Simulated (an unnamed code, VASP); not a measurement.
**One calculation of LuAl3N4, two programs**

```
Lu Al N
1.0
     5.28676    0.00000    0.00000
    -2.64338    4.57847    0.00000
     0.00000    0.00000    4.49018
Lu Al N
1 3 4
Direct
  0.00000 0.00000 0.50000
  0.48675 0.51325 0.50000
  0.48675 0.97351 0.50000
  0.02649 0.51325 0.50000
  0.66667 0.33333 0.50000
  0.17595 0.82405 0.50000
  0.17595 0.35191 0.50000
  0.64809 0.82405 0.50000
```

Alike in both runs: task relaxation of cell and atoms; functional PBE; k mesh 3 × 3 × 3; occupations gaussian, width 0.15 eV; no spin polarisation.

|  | VASP | unnamed code |
| --- | --- | --- |
| version | VASP 6.6.1 | unnamed code |
| potentials or method | VASP PAW PBE potentials, release 64 (Lu, Al, N) | scalar-relativistic, plane waves, PAW |
| plane-wave cutoff (eV) | 800 | 420 |
| valence electrons in the cell | 54 | 54 |

The unnamed code gave:

```
gap on the k mesh at the Fermi level, each at its own relaxed structure (eV)  : 0.86
relaxed volume (Å³/atom)                                                      : 21.39
relaxed length of the cell vector where the two differ most in proportion (Å) : 4.598
```

Which values does VASP return?

gap on the k mesh at the Fermi level, each at its own relaxed structure (eV): 0.80; relaxed volume (Å³/atom): 21.04; relaxed length of the cell vector where the two differ most in proportion (Å): 4.520.

The k mesh is coarse, so the values compare programs but aren't converged. Neither program's run includes spin-orbit coupling. Noted on VASP's run: the volume moved by over 15 %.

Time and hardware:

|  | VASP | unnamed code |
| --- | --- | --- |
| wall time | not given | 92 s |
| run on | 4 cores (one MPI rank each) | 1 thread |
| processor | Intel Xeon 6975P-C (Granite Rapids) | Intel Xeon at 2.5 GHz (Skylake/Cascade Lake) |
| launch command | `mpirun -np 4 vasp_std > vasp.out` | `dft run input.yaml --threads 1 --pin off --max-ram 2560MiB --backend cpu --events-out ev --progress --plain --runs-dir out` |

Each run was timed once on a shared host, so it is rough. The unnamed code's time covers its whole relaxation, of 12 steps. The unnamed code was a development build. These times show the scale of the cost.
